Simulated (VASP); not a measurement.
## Ir: single point with PBE

Ir:

```
CELL_PARAMETERS angstrom
0.00000 1.92891 1.92891
1.92891 0.00000 1.92891
1.92891 1.92891 0.00000
ATOMIC_POSITIONS crystal
Ir 0.00000 0.00000 0.00000
```

```yaml
Program: VASP 6.6.1
Task: single point
Functional: PBE
Potentials_or_basis: VASP PAW PBE potentials, release 64 (Ir)
Cutoff: 500 eV
k_mesh: 14 × 14 × 14
Occupations: fermi-dirac, width 0.1 eV
Spin: no spin polarisation
```

```yaml
Pressure: 4.5 GPa
Band_gap_on_the_k_mesh: zero (an odd number of electrons rules out a gap without spin polarisation)
```

Levels at points of the mesh, in eV from the Fermi level:
| k point | band 1 | band 2 | band 3 | band 4 | band 5 | band 6 | band 7 | band 8 |
| --- | --- | --- | --- | --- | --- | --- | --- | --- |
| (0.00, 0.00, 0.00) | -10.89 | -3.73 | -3.73 | -3.73 | -1.10 | -1.10 | 14.43 | 19.93 |
| (0.50, 0.00, 0.00) | -7.87 | -3.83 | -3.83 | -0.65 | 0.94 | 0.94 | 7.19 | 13.97 |
| (0.50, 0.50, 0.00) | -7.67 | -7.11 | 0.91 | 1.51 | 1.51 | 1.78 | 10.39 | 11.71 |

Wall time 7.8 s on 1 thread of Intel Xeon 8481C (shared host), peak memory 0.14 GiB.

Caveat: the cell stands under pressure; spin-orbit coupling is left out, which moves the levels of the heavy elements.
